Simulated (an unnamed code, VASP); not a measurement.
# LiH in VASP and in the unnamed code

The input INCAR:

```
SYSTEM = LiH
PREC     = Accurate       ! precision mode
ENCUT    = 520            ! plane-wave cutoff, eV
EDIFF    = 1E-6           ! SCF threshold, eV
ISMEAR   = 0              ! smearing method
SIGMA    = 0.02           ! smearing width, eV
LREAL    = .False.        ! projectors in reciprocal space
LASPH    = .True.         ! aspherical terms in the spheres
NELM     = 60             ! most SCF steps
ALGO     = Normal         ! electronic algorithm
ISIF     = 2              ! what is computed and relaxed
LWAVE    = .False.        ! write WAVECAR
LCHARG   = .True.         ! write CHGCAR
GGA      = PS             ! functional
LELF     = .True.         ! ELF
LVHAR    = .True.       
NBANDS   = 9              ! bands
```

KPOINTS

```
regular mesh
0
Gamma
  10 10 10
  0 0 0
```

Contents of POSCAR:

```
LiH
1.0
    0.0000000000      2.1424227389      2.1424227389
    2.1424227389      0.0000000000      2.1424227389
    2.1424227389      2.1424227389      0.0000000000
Li H
1 1
Direct
    0.7500000000      0.7500000000      0.7500000000
    0.5000000000      0.5000000000      0.5000000000
```

Input for the unnamed code:

```yaml
crystal:
  lattice:
    - [0.0, 2.1424227389, 2.1424227389]
    - [2.1424227389, 0.0, 2.1424227389]
    - [2.1424227389, 2.1424227389, 0.0]
  atoms:
    - { symbol: Li, position: [0.75, 0.75, 0.75] }
    - { symbol: H, position: [0.5, 0.5, 0.5] }
basis:
  ecutwfc: 420
kpoints:
  mp_grid: { grid: [10, 10, 10] }
  band_path:
    path:
      - [[0.0, 0.0, 0.0], [-0.5, -0.5, 0.0], [-0.375, -0.375, 0.25]]
      - [[-0.375, 0.0, 0.375], [0.0, 0.0, 0.0], [0.0, 0.0, 0.5], [-0.5, -0.25, 0.25], [-0.5, -0.5, 0.0]]
    npoints: 14
hamiltonian:
  xc: pbesol
scf:
  occupations: { method: gaussian, width: 0.02 }
  n_extra_bands: 6
output:
  forces: true
  stress: true
  eigenvalues: true
  populations: true
  dos: { projected: true, de: 0.02, nscf_kmesh: { grid: [15, 15, 15] } }
  bader: true
```

Alike in both runs: task single point; functional PBEsol; k mesh 10 × 10 × 10; occupations gaussian, width 0.02 eV; no spin polarisation.

|  | VASP | unnamed code |
| --- | --- | --- |
| version | VASP 6.6.1 | unnamed code |
| potentials or method | VASP PAW PBE potentials, release 64 (Li_sv, H) | scalar-relativistic, plane waves, PAW |
| plane-wave cutoff (eV) | 520 | 420 |
| valence electrons in the cell | 4 | 4 |

```tsv
	VASP	unnamed code	unnamed code less VASP
gap on the k mesh at the Fermi level (eV)	4.03	4.02	-0.002
least direct gap on the mesh (eV)	5.08	5.08	0.000
```

VASP's potentials were made for PBE, not for PBEsol.

Noted on VASP's run: the cutoff is under 1.25 times that of the potentials, so the pressure is a little rough.

Time and hardware:

|  | VASP | unnamed code |
| --- | --- | --- |
| wall time | not given | 28 s |
| run on | 1 core | 1 thread |
| processor | Intel Xeon Platinum 8375C (Ice Lake) | Intel Xeon at 2.5 GHz (Skylake/Cascade Lake) |
| launch command | `mpirun -np 1 vasp_std > vasp.out` | `dft run input.yaml --threads 1 --pin off --max-ram 2560MiB --backend cpu --events-out ev --progress --plain --runs-dir out` |

Each run was timed once on a host shared with other jobs, which can slow it. A run may also have computed things that aren't shown. The unnamed code was a development build. These times show the scale of the cost.
